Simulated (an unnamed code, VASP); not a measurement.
## Two plane-wave programs on YZnC4N4

```
Y Zn C N
1.0
     3.93637   -3.50301    0.00000
     3.93637    3.50301    0.00000
     0.00000    0.00000    8.10280
Y Zn C N
1 1 4 4
Direct
  0.00000 0.00000 0.00000
  0.50000 0.50000 0.50000
  0.78023 0.78023 0.78559
  0.21977 0.21977 0.21441
  0.78023 0.78023 0.21441
  0.21977 0.21977 0.78559
  0.67991 0.67991 0.67867
  0.32009 0.32009 0.32133
  0.67991 0.67991 0.32133
  0.32009 0.32009 0.67867
```

Alike in both runs: functional PBE; k mesh 4 × 4 × 4; occupations gaussian, width 0.1 eV; no spin polarisation.

The unnamed code relaxed the structure, and its values are those at the end. VASP's run is a single point on that final structure, the one shown.

|  | VASP | unnamed code |
| --- | --- | --- |
| version | VASP 6.6.1 | unnamed code |
| potentials or method | VASP PAW PBE potentials, release 64 (Y_sv, Zn, C, N) | scalar-relativistic, plane waves, PAW |
| plane-wave cutoff (eV) | 520 | 420 |
| valence electrons in the cell | 59 | 59 |

The unnamed code gave:

| Property | Result |
| --- | --- |
| gap on the k mesh at the Fermi level (eV) | none |
| pressure (GPa) | 0.0 |
| rms of the force components (eV/Å) | 0.013 |

**Question.** Estimate VASP's values.

**Answer.** gap on the k mesh at the Fermi level (eV): none; pressure (GPa): 0.4; rms of the force components (eV/Å): 0.175.

A gap of «none» marks a metal or a gap that the smearing closes. One of these differences is far larger than is usual between the two programs; its cause wasn't traced. With one functional, cell and mesh, what is left measures potentials, basis and numerics.

Noted on VASP's run: the standard files for N, O and F lose accuracy on very short bonds.

Run times:

- unnamed code: 63 s of wall time on 1 thread of an Intel Xeon 6975P-C (Granite Rapids), started by `dft run input.yaml --threads 1 --pin off --max-ram 2560MiB --backend cpu --events-out ev --progress --plain --runs-dir out`.

Each time is that of a single run on a host shared with other jobs, which can slow it. The unnamed code's time covers its whole relaxation, of 10 steps. The unnamed code was a development build.
